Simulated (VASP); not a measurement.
Here is a VASP 6.6.1 calculation.

The input INCAR:

```
ALGO = Normal
EDIFF = 1E-8
ENCUT = 600
IBRION = 6
ISIF = 3
ISMEAR = -1
LASPH = True
LCHARG = False
LREAL = False
LWAVE = False
NELM = 80
NFREE = 2
NSW = 1
POTIM = 0.015
PREC = Accurate
SIGMA = 0.05
```

File KPOINTS:

```
k-points
0
Gamma
  5 5 5
```

POSCAR

```
PbS
1.0
    3.6536590000      0.0000000000      0.0000000000
    0.0000000000      3.6536590000      0.0000000000
    0.0000000000      0.0000000000      3.6536590000
Pb S
1 1
Direct
    0.0000000000      0.0000000000      0.0000000000
    0.5000000000      0.5000000000      0.5000000000
```

Potentials or basis: VASP PAW LDA potentials, release 64 (Pb_d, S).

Run with:

```console
$ cat potpaw_LDA.64/Pb_d/POTCAR potpaw_LDA.64/S/POTCAR > POTCAR
$ mpirun -np 1 vasp_std > vasp.out
```

Problem. Predict the elastic constants C11, C12, C44.

Solution. 108, 19, 2 GPa.

Problem. Predict the Voigt bulk modulus.

Solution. 49 GPa.

Problem. Predict the most unstable mode.

Solution. 124i cm⁻¹.

Phonon frequencies in cm⁻¹ (negative: imaginary):
| q point | frequencies |
| --- | --- |
| (0.000, 0.000, 0.000) | -124 -124 -124 0 0 0 |

Note on the elastic constants: the cell is under a tension of 4.8 GPa (a pressure of −4.8 GPa), the mean of the first three numbers on OUTCAR's first "in kB" line. VASP's IBRION = 6 tables leave the pressure out of the nine constants of the upper-left block (C11, C12, …, C33). This is a convention, and it matters only for a stressed cell: the moduli and the test of stability need the slopes of stress against strain, which include it. So 4.8 GPa was taken from those nine, and the others, such as C44, are unchanged. That makes C11 108 GPa in place of 113, and the Voigt bulk modulus 49 GPa in place of 53.

Caveat: the cell is under stress, which shifts elastic constants; some modes are imaginary.

The LDA elastic-constant run behind this (2 atoms in its input) needed 3.4 min on one MPI rank of Intel Xeon Platinum 8488C (Sapphire Rapids). The host was shared with other jobs.
